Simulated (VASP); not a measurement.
A run of VASP 6.6.1 is set up as follows.

POSCAR

```
CaSe2
1.0
    3.4664560000      0.0000000000      0.0000000000
   -1.7332280000      3.0020440000      0.0000000000
    0.0000000000      0.0000000000     13.6883820000
Ca Se
2 4
Direct
    0.3333300000      0.6666700000      0.2500000000
    0.6666600000      0.3333300000      0.7500000000
    0.3333300000      0.6666700000      0.6211000000
    0.6666600000      0.3333300000      0.1211000000
    0.3333300000      0.6666700000      0.8789000000
    0.6666700000      0.3333400000      0.3789000000
```

Contents of INCAR.step1:

```
SYSTEM = CaSe2
PREC = Accurate
ENCUT = 520
ISMEAR = -1
SIGMA = 0.0248
LREAL = .FALSE.
LASPH = .TRUE.
NELM = 80
NBANDS = 31
ISYM = 0
GGA = PE
ALGO = Normal
EDIFF = 1E-4
LWAVE = .TRUE.
LCHARG = .FALSE.
```

File INCAR.step2:

```
SYSTEM = CaSe2
PREC = Accurate
ENCUT = 520
EDIFF = 1E-6
ISMEAR = -1
SIGMA = 0.0248
LREAL = .FALSE.
LASPH = .TRUE.
NELM = 80
ALGO = Normal
ISIF = 2
LWAVE = .FALSE.
LCHARG = .FALSE.
METAGGA = R2SCAN
LMIXTAU = .TRUE.
NBANDS = 31
ISYM = 0
ISTART = 1
```

Contents of KPOINTS:

```
Automatic mesh
0
Gamma
  6 6 2
  0.5 0.5 0.5
```

Potentials or basis: VASP PAW PBE potentials, release 64 (Ca_sv, Se).

Command:

```sh
$ cat potpaw_PBE.64/Ca_sv/POTCAR potpaw_PBE.64/Se/POTCAR > POTCAR
$ cp INCAR.step1 INCAR
$ mpirun -np 1 vasp_std > vasp.out
$ cp INCAR.step2 INCAR
$ mpirun -np 1 vasp_std > vasp.out
```

Question: What does it give for the pressure?

Answer: 15.4 GPa.

Question: Predict the largest force.

Answer: 2.837 eV/Å.

Stress tensor (GPa, compression positive):
```
11.49  0.00  0.00
 0.00 11.49  0.00
 0.00  0.00 23.19
```

Caveat: the stress differs along the axes, from 11 to 23 GPa; the PAW data sets were made with another functional, which shifts forces and pressure a little.

Cost: the r2SCAN single point behind this (6 atoms in its input) took 18 min on one MPI rank of Intel Xeon 6975P-C (Granite Rapids). The host was shared with other jobs, which can slow a run.
